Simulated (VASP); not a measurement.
# Tl2Ru (R-3m) in VASP: a series of runs

Runs on Tl2Ru. Level: PBE. Tasks: single point, relaxation of cell and atoms.

Program: VASP 6.6.1. These are calculated values, not measurements. Logs are shortened: lines on timing, memory, paths and dates and some standing lists are left out, and cuts for length are marked.

### 1 The cell of the first run

The structure is trigonal, space group R-3m (No. 166). The conventional cell has a = 3.351 Å, b = 3.351 Å, c = 20.706 Å, α = 90.00°, β = 90.00°, γ = 120.00°. Tl (site symmetry 3m) has 3 Ru at 2.82 Å and 9 Tl at 3.35 to 3.40 Å within 3.7 Å. Ru (site symmetry -3m) has 6 Tl at 2.82 Å and 6 Ru at 3.35 Å within 3.7 Å.

### 2 Single point, PBE

INCAR

```
SYSTEM = Tl2Ru
PREC     = Accurate       ! precision mode
ENCUT    = 520            ! plane-wave cutoff, eV
EDIFF    = 1E-6           ! SCF threshold, eV
ISMEAR   = 0              ! smearing method
SIGMA    = 0.1            ! smearing width, eV
LREAL    = .FALSE.        ! projectors in reciprocal space
LASPH    = .TRUE.         ! aspherical terms in the spheres
NELM     = 100            ! most SCF steps
ALGO     = Normal         ! electronic algorithm
ISIF     = 2              ! what is computed and relaxed
LWAVE    = .FALSE.        ! write WAVECAR
LCHARG   = .FALSE.        ! write CHGCAR
GGA      = PE             ! functional
NBANDS   = 27             ! bands
```

KPOINTS

```
regular mesh
0
G
  6 6 6
  0 0 0
```

POSCAR

```
Tl2Ru
1.0
    1.6754300583      0.9673099951      6.9020957224
   -1.6754300583      0.9673099951      6.9020957224
    0.0000000000     -1.9346199903      6.9020957224
Tl Ru
2 1
Direct
    0.7656842444      0.7656842444      0.7656842444
    0.2343157556      0.2343157556      0.2343157556
    0.0000000000      0.0000000000      0.0000000000
```

Potentials or basis: VASP PAW PBE potentials, release 64 (Tl_d, Ru_pv).

Command:

```
> cat potpaw_PBE.64/Tl_d/POTCAR potpaw_PBE.64/Ru_pv/POTCAR > POTCAR
> mpirun -np 1 vasp_std > vasp.out
```

OUTCAR:

```text
SYSTEM = Tl2Ru
   PREC = Accurate
   ENCUT = 520
   EDIFF = 1E-6
   ISMEAR = 0
   LREAL = .FALSE.
   LASPH = .TRUE.
   NELM = 100
   ISIF = 2
   GGA = PE

 ion  position               nearest neighbor table
   1  0.766  0.766  0.766-   3 2.82   3 2.82   3 2.82   2 3.40   2 3.40   2 3.40
   2  0.234  0.234  0.234-   3 2.82   3 2.82   3 2.82   1 3.40   1 3.40   1 3.40
   3  0.000  0.000  0.000-   1 2.82   2 2.82   1 2.82   1 2.82   2 2.82   2 2.82

  LATTYP: Found a trigonal (rhomboedric) cell.
 ALAT       =     7.1681015526
 COS(alpha) =     0.8907367028

  Lattice vectors:

 A1 = (   1.6754300583,   0.9673099951,   6.9020957224)
 A2 = (  -1.6754300583,   0.9673099951,   6.9020957224)
 A3 = (   0.0000000000,  -1.9346199903,   6.9020957224)

Analysis of symmetry for initial positions (statically):
=====================================================================
 Subroutine PRICEL returns:
 Original cell was already a primitive cell.

 Routine SETGRP: Setting up the symmetry group for a
 trigonal (rhombohedral) supercell.

 Subroutine GETGRP returns: Found 12 space group operations
 (whereof 12 operations were pure point group operations)
 out of a pool of 12 trial point group operations.

The static configuration has the point symmetry D_3d.

Analysis of symmetry for dynamics (positions and initial velocities):
=====================================================================
 Subroutine PRICEL returns:
 Original cell was already a primitive cell.

 Routine SETGRP: Setting up the symmetry group for a
 trigonal (rhombohedral) supercell.

 Subroutine GETGRP returns: Found 12 space group operations
 (whereof 12 operations were pure point group operations)
 out of a pool of 12 trial point group operations.

The dynamic configuration has the point symmetry D_3d.

 Subroutine INISYM returns: Found 12 space group operations
 (whereof 12 operations are pure point group operations),
 and found     1 'primitive' translations

----------------------------------------------------------------------------------------

                                     Primitive cell

  volume of cell :      67.1157

  direct lattice vectors                    reciprocal lattice vectors
     1.675430058  0.967309995  6.902095722     0.298430840  0.172299126  0.048294510
    -1.675430058  0.967309995  6.902095722    -0.298430840  0.172299126  0.048294510
[... 80 lines left out ...]
   ICHARG =      2    charge: 1-file 2-atom 10-const
   ISPIN  =      1    spin polarized calculation?
   LNONCOLLINEAR =      F non collinear calculations
   LSORBIT =      F    spin-orbit coupling
   LASPH  =      T    aspherical Exc in radial PAW
   ENCUT  =  520.0 eV  38.22 Ry    6.18 a.u.  13.33 13.33 13.33*2*pi/ulx,y,z
   NELM   =    100;   NELMIN=  2; NELMDL= -5     # of ELM steps
   EDIFF  = 0.1E-05   stopping-criterion for ELM
   LREAL  =      F    real-space projection
   EDIFFG = 0.1E-04   stopping-criterion for IOM
   NSW    =      0    number of steps for IOM
   IBRION =     -1    ionic relax: 0-MD 1-quasi-New 2-CG
   NFREE  =      0    steps in history (QN), initial steepest desc. (CG)
   ISIF   =      2    stress and relaxation
   ISYM   =      2    0-nonsym 1-usesym 2-fastsym
   POTIM  = 0.5000    time-step for ionic-motion
   TEBEG  =    0.0;   TEEND  =   0.0 temperature during run
   PSTRESS=    0.0 pullay stress
   NELECT =      40.0000    total number of electrons
   NUPDOWN=      -1.0000    fix difference up-down
   EMIN   =  10.00;   EMAX   =-10.00  energy-range for DOS
   EFERMI =   0.00;   METHOD = LEGACY
   ISMEAR =     0;   SIGMA  =   0.10  broadening in eV -4-tet -1-fermi 0-gaus
   EFERMI_NEDOS =   21; number of points for ismear=-14 and -15
   IALGO  =     38    algorithm
   IMIX   =      4    mixing-type and parameters
     AMIX     =   0.40;   BMIX     =  1.00
     AMIX_MAG =   1.60;   BMIX_MAG =  1.00
  volume/ion in A,a.u.               =      22.37       150.97
  Fermi-wavevector in a.u.,A,eV,Ry     =   1.377696  2.603468 25.824491  1.898047
  Thomas-Fermi vector in A             =   2.502826
   LORBIT       =      0    0 simple, 1 ext, 2 COOP (PROOUT), +10 PAW based schemes
   GGA     = PE    functional components
   LHFCALC =     F    Hartree Fock is set to
   AEXX    =    0.0000 exact exchange contribution
   IVDW    =     0    specifies the selected vdW correction
   LEPSILON=     F    determine dielectric tensor
   LRPA    =     F    only Hartree local field effects (RPA)
 non-spin polarized calculation
 Gauss-broadening in eV      SIGMA  =   0.10
  energy-cutoff  :      520.00
  volume of cell :       67.12
 maximum number of plane-waves:      1828
 NGX is ok and might be reduce to    54

 number of electron      40.0000003 magnetization

 Free energy of the ion-electron system (eV)
  ---------------------------------------------------
  ext. energy  EPLUGINS =         0.00000000
  ---------------------------------------------------
  free energy    TOTEN  =       -11.79077786 eV

  energy without entropy =      -11.76915289  energy(sigma->0) =      -11.77996538

 E-fermi :   7.9714     XC(G=0): -11.3118

 val. band max:        7.9644964497   @ k =   0.5000   0.3333   0.0000
 cond. band min:       7.9766572369   @ k =   0.3333   0.3333   0.1667
 fundamental gap:      0.0121607872
 Fermi energy:         7.9714415888

 k-point     1 :       0.0000    0.0000    0.0000
  band No.  band energies     occupation
      1     -33.7658      2.00000
      2     -33.7658      2.00000
      3     -33.6893      2.00000
      4      -3.6859      2.00000
      5      -3.5928      2.00000
      6      -3.4818      2.00000
[... 709 lines left out ...]
     26      13.6147      0.00000
     27      15.0577      0.00000

 [... further k-points ...]
[... 5 lines left out ...]
  --------------------------------------------------------------------------------------
  -------------------------------------------------------------------------------------
  Total        0.0268400      0.0268400      0.0351344      0.0000000     -0.0000000      0.0000000
  in kB        0.6407201      0.6407201      0.8387247      0.0000000     -0.0000000      0.0000000
  external PRESSURE =       0.7067216 kB  Pullay stress =       0.0000000 kB

 VOLUME and BASIS-vectors are now :
 -----------------------------------------------------------------------------
  energy-cutoff  :      520.00
  volume of cell :       67.12
      direct lattice vectors                 reciprocal lattice vectors
     1.675430058  0.967309995  6.902095722     0.298430840  0.172299126  0.048294510
    -1.675430058  0.967309995  6.902095722    -0.298430840  0.172299126  0.048294510
     0.000000000 -1.934619990  6.902095722     0.000000000 -0.344598252  0.048294510

 POSITION                                       TOTAL-FORCE (eV/Angst)
 -----------------------------------------------------------------------------------
      0.00000     -0.00000     15.85448         0.000000     -0.000000      0.006905
      0.00000     -0.00000      4.85181         0.000000      0.000000     -0.006905
      0.00000      0.00000      0.00000         0.000000      0.000000      0.000000
 -----------------------------------------------------------------------------------
    total drift:                                0.000000      0.000000     -0.000000

  FREE ENERGIE OF THE ION-ELECTRON SYSTEM (eV)
  ---------------------------------------------------
  free  energy   TOTEN  =       -11.7907778603 eV

  energy  without entropy=      -11.7691528928  energy(sigma->0) =      -11.77996538
```

OSZICAR:

```text
N       E                     dE             d eps       ncg     rms          rms(c)
DAV:   1     0.296383508051E+03    0.29638E+03   -0.22644E+04  1760   0.146E+03
DAV:   2    -0.507064551951E+01   -0.30145E+03   -0.29557E+03  1838   0.385E+02
DAV:   3    -0.121917609937E+02   -0.71211E+01   -0.70488E+01  2002   0.574E+01
DAV:   4    -0.122576006770E+02   -0.65840E-01   -0.65785E-01  1975   0.532E+00
DAV:   5    -0.122590529681E+02   -0.14523E-02   -0.14522E-02  2030   0.767E-01    0.899E+00
DAV:   6    -0.119456907281E+02    0.31336E+00   -0.18678E+00  1806   0.666E+00    0.697E+00
DAV:   7    -0.119031061179E+02    0.42585E-01   -0.20017E+00  1793   0.598E+00    0.375E+00
DAV:   8    -0.117958684281E+02    0.10724E+00   -0.67493E-01  1802   0.341E+00    0.135E+00
DAV:   9    -0.117910792949E+02    0.47891E-02   -0.36644E-02  1815   0.948E-01    0.206E-01
DAV:  10    -0.117907746316E+02    0.30466E-03   -0.19046E-03  1946   0.214E-01    0.687E-02
DAV:  11    -0.117907835282E+02   -0.88966E-05   -0.10754E-04  1992   0.567E-02    0.304E-02
DAV:  12    -0.117907777476E+02    0.57806E-05   -0.23837E-05  1969   0.208E-02    0.723E-03
DAV:  13    -0.117907778603E+02   -0.11268E-06   -0.13796E-06  1412   0.732E-03
   1 F= -.11790778E+02 E0= -.11779965E+02  d E =-.216250E-01
```

stdout:

```text
POSCAR found type information on POSCAR TlRu
 POSCAR found :  2 types and       3 ions
 scaLAPACK will be used
 LDA part: xc-table for (Slater+PW92), standard interpolation
 POSCAR, INCAR and KPOINTS ok, starting setup
 FFT: planning ... GRIDC
 FFT: planning ... GRID_SOFT
 FFT: planning ... GRID
 WAVECAR not read
 entering main loop
```

It took 2.9 min on 1 thread of Intel Xeon Platinum 8259CL at 2.50GHz (Skylake/Cascade Lake), shared host; peak memory 0.4 GiB.

Results:

* Free energy: -11.7908 eV
* Pressure: 0.1 GPa
* Largest force: 0.007 eV/Å
* Band gap on the k mesh: zero (bands 20 and 21 overlap by 0.61 eV)

Forces in eV/Å, atoms in the order of the input:
```
Tl   0.000  0.000  0.007
Tl   0.000  0.000 -0.007
Ru   0.000  0.000  0.000
```

Levels at points of the mesh, in eV from the Fermi level:
```csv
k point,band 17,band 18,band 19,band 20,band 21,band 22,band 23,band 24
"(0.00, 0.00, 0.00)",-1.24,-1.06,-1.06,-0.24,-0.24,4.83,8.82,10.21
"(0.50, 0.00, 0.00)",-2.16,-1.96,-0.78,-0.55,0.51,1.87,2.03,4.25
"(0.50, 0.50, 0.00)",-1.94,-1.75,-0.68,-0.10,0.51,1.42,1.97,4.75
"(0.50, 0.50, 0.50)",-1.05,-1.05,-0.95,-0.24,-0.24,1.54,9.35,9.35
```

Caveat: the k points lie up to 0.36 Å⁻¹ apart, too coarse for converged energies and pressures of a metal; spin-orbit coupling is left out, which moves the levels of the heavy elements.

### 3 Single point, PBE

This run uses another cell than the first one, of 24.53 Å³/atom.

INCAR

```
SYSTEM = Tl2Ru
PREC = Accurate
ENCUT = 520
EDIFF = 1E-6
ISMEAR = 0
SIGMA = 0.1
LREAL = .False.
LASPH = .True.
NELM = 100
ALGO = Fast
ISIF = 2
LWAVE = .False.
LCHARG = .False.
GGA = PE
NBANDS = 27
```

KPOINTS

```
Automatic mesh
0
Gamma
  6 6 6
  0 0 0
```

POSCAR

```
Tl2Ru
1.0
    1.9160841553      1.1062517028      5.7870643080
   -1.9160841553      1.1062517028      5.7870643080
    0.0000000000     -2.2125034057      5.7870643080
Tl Ru
2 1
Direct
    0.7500000000      0.7500000000      0.7500000000
    0.2500000000      0.2500000000      0.2500000000
    0.0000000000      0.0000000000      0.0000000000
```

Potentials or basis: VASP PAW PBE potentials, release 64 (Tl_d, Ru_pv).

Command:

```
> cat potpaw_PBE.64/Tl_d/POTCAR potpaw_PBE.64/Ru_pv/POTCAR > POTCAR
> mpirun -np 1 vasp_std > vasp.out
```

It took 2 min on 1 thread of Intel Xeon Platinum 8259CL at 2.50GHz (Skylake/Cascade Lake), shared host; peak memory 0.34 GiB.

It converged, with:

* Free energy: -11.2892 eV
* Pressure: 6.4 GPa
* Largest force: 1.455 eV/Å
* Band gap on the k mesh: zero (bands 20 and 21 overlap by 0.18 eV)

Forces on the atoms (eV/Å):
```
Tl   0.000  0.000  1.455
Tl   0.000  0.000 -1.455
Ru   0.000  0.000  0.000
```

Stress tensor (GPa, compression positive):
```
6.36 0.00 0.00
0.00 6.36 0.00
0.00 0.00 6.49
```

Levels at points of the mesh, in eV from the Fermi level:
| k point | band 17 | band 18 | band 19 | band 20 | band 21 | band 22 | band 23 | band 24 |
| --- | --- | --- | --- | --- | --- | --- | --- | --- |
| (0.00, 0.00, 0.00) | -1.58 | -1.58 | -0.57 | -0.57 | 0.61 | 7.12 | 7.12 | 7.73 |
| (0.50, 0.00, 0.00) | -1.75 | -1.49 | -0.59 | -0.43 | -0.10 | 1.38 | 2.24 | 3.56 |
| (0.50, 0.50, 0.00) | -1.70 | -1.32 | -1.05 | -0.42 | 0.20 | 0.83 | 2.40 | 3.54 |
| (0.50, 0.50, 0.50) | -1.51 | -1.51 | -0.56 | -0.56 | 2.64 | 4.06 | 6.18 | 6.18 |

Caveat: the cell stands under pressure; spin-orbit coupling is left out, which moves the levels of the heavy elements; forces of over 1 eV/Å act on the atoms, so gaps and moduli don't describe the material at rest.

### 4 Relaxation of cell and atoms, PBE

This run uses another cell than the first one, of 24.53 Å³/atom.

INCAR

```
SYSTEM = Tl2Ru
ALGO = Normal
EDIFF = 1E-7
EDIFFG = -0.04
ENCUT = 600
GGA = PE
IBRION = 2
ISIF = 3
ISMEAR = 0
LASPH = .TRUE.
LCHARG = .FALSE.
LREAL = .FALSE.
LWAVE = .FALSE.
NELM = 80
NSW = 90
PREC = Accurate
SIGMA = 0.1
```

KPOINTS

```
k-points
0
G
  6 6 6
  0 0 0
```

POSCAR is that of step 3.

Command:

```
> cat potpaw_PBE.64/Tl_d/POTCAR potpaw_PBE.64/Ru_pv/POTCAR > POTCAR
> mpirun -np 1 vasp_std > vasp.out
```

Run time: 40 min. Hardware: 1 thread of Intel Xeon Platinum 8259CL at 2.50GHz (Skylake/Cascade Lake), shared host; peak memory 0.43 GiB.

It converged, with:

```
Free energy                           : -11.7882 eV
Relaxed volume                        : 22.53 Å³/atom
Relaxed cell                          : a = 7.128 Å, b = 7.128 Å, c = 7.128 Å, α = 27.38°, β = 27.38°, γ = 27.38°
Space group after relaxing (to 0.1 Å) : R-3m (No. 166)
Energy gained by relaxing             : 166.2 meV/atom
Ionic steps                           : 26
Pressure after relaxing               : -0.2 GPa
Largest force after relaxing          : 0.032 eV/Å
Band gap on the k mesh                : zero (bands 20 and 21 overlap by 0.66 eV)
```

Forces on the atoms (eV/Å):
```
Tl   0.000  0.000  0.032
Tl   0.000  0.000 -0.032
Ru   0.000  0.000  0.000
```

Stress tensor (GPa, compression positive):
```
-0.25  0.00  0.00
 0.00 -0.25  0.00
 0.00  0.00  0.01
```

Step by step:
| step | energy change (eV) | largest force (eV/Å) | pressure (GPa) | volume (Å³) |
| --- | --- | --- | --- | --- |
| 1 | 0.0000 | 1.4548 | 6.46 | 73.60 |
| 2 | -0.0687 | 0.1433 | -4.86 | 84.64 |
| 3 | -0.1605 | 0.4374 | -1.01 | 79.46 |
| 4 | -0.1605 | 0.4538 | -0.90 | 79.34 |
| 5 | -0.1883 | 0.4525 | -0.87 | 78.31 |
| 6 | -0.2685 | 0.4275 | -0.67 | 75.24 |
| 7 | -0.3484 | 0.0060 | 1.04 | 69.30 |
| 8 | -0.3457 | 0.5170 | -2.51 | 71.15 |
| 9 | -0.3571 | 0.2481 | -0.78 | 70.19 |
| 10 | -0.3828 | 0.3225 | -1.34 | 69.99 |
| 11 | -0.4156 | 0.4807 | -2.12 | 69.60 |
| 12 | -0.4265 | 0.7298 | -2.68 | 68.44 |
| 13 | -0.4298 | 0.6238 | -2.59 | 69.04 |
| 14 | -0.4470 | 0.5867 | -2.00 | 68.21 |
| 15 | -0.4644 | 0.5283 | -0.73 | 66.67 |
| 16 | -0.4654 | 0.5121 | -0.24 | 66.16 |
| 17 | -0.4726 | 0.4455 | -0.11 | 66.18 |
| 18 | -0.4873 | 0.2469 | 0.34 | 66.24 |
| 19 | -0.4873 | 0.1506 | 1.54 | 66.35 |
| 20 | -0.4921 | 0.0480 | 0.89 | 66.30 |
| 21 | -0.4954 | 0.0564 | 0.09 | 67.08 |
| 22 | -0.4956 | 0.0604 | -0.20 | 67.38 |
| 23 | -0.4965 | 0.0349 | -0.12 | 67.37 |
| 24 | -0.4978 | 0.0299 | 0.07 | 67.34 |
| 25 | -0.4979 | 0.0558 | 0.16 | 67.33 |
| 26 | -0.4986 | 0.0318 | -0.16 | 67.58 |

Final structure:
```cif
data_structure
_symmetry_space_group_name_H-M 'P 1'
_symmetry_Int_Tables_number 1
_cell_length_a 7.1277
_cell_length_b 7.1277
_cell_length_c 7.1277
_cell_angle_alpha 27.378
_cell_angle_beta 27.378
_cell_angle_gamma 27.378
_cell_volume 67.58
loop_
_atom_site_label
_atom_site_type_symbol
_atom_site_fract_x
_atom_site_fract_y
_atom_site_fract_z
_atom_site_occupancy
Tl1 Tl 0.76541 0.76541 0.76541 1
Tl2 Tl 0.23459 0.23459 0.23459 1
Ru1 Ru 0.00000 0.00000 0.00000 1
```

Levels at points of the mesh, in eV from the Fermi level:
| k point | band 17 | band 18 | band 19 | band 20 | band 21 | band 22 | band 23 | band 24 |
| --- | --- | --- | --- | --- | --- | --- | --- | --- |
| (0.00, 0.00, 0.00) | -1.17 | -1.05 | -1.05 | -0.26 | -0.26 | 5.01 | 9.01 | 10.03 |
| (0.50, 0.00, 0.00) | -2.12 | -1.91 | -0.80 | -0.53 | 0.48 | 1.87 | 2.03 | 4.25 |
| (0.50, 0.50, 0.00) | -1.92 | -1.70 | -0.70 | -0.07 | 0.48 | 1.40 | 2.02 | 4.63 |
| (0.50, 0.50, 0.50) | -1.04 | -1.04 | -0.82 | -0.26 | -0.26 | 1.66 | 9.15 | 9.15 |

Caveat: a cell axis changed by over 15 % at a fixed basis, so the end point is rough; spin-orbit coupling is left out, which moves the levels of the heavy elements.

### 5 Summary

```csv
task,cell,cutoff (eV),gap on the mesh (eV),pressure (GPa),largest force (eV/Å)
single point,"a = 7.168 Å, angles 27.0°, 3 atoms, atomic positions A",520,none,0.1,0.01
single point,"a = 6.196 Å, angles 36.0°, 3 atoms, atomic positions B",520,none,6.4,1.46
relaxation of cell and atoms,"relaxed from a = 6.196 Å, angles 36.0°, 3 atoms, atomic positions B",600,none,-0.2,0.03
```

Alike in all rows: level PBE; potentials or basis VASP PAW PBE potentials, release 64 (Tl_d, Ru_pv); no spin polarisation; k mesh 6 × 6 × 6; smearing gaussian 0.1 eV.

Caveats: some runs use coarse meshes; spin-orbit coupling is left out, which moves the levels of the heavy elements; the cell stands under pressure (at least some runs); forces of over 1 eV/Å act on the atoms, so gaps and moduli don't describe the material at rest (at least some runs); a cell axis changed by over 15 % at a fixed basis, so the end point is rough (at least some runs).

Absolute energies hang on the potentials; compare differences alone.

The gap in the log of VASP goes by the Fermi energy; the results here count the filled bands.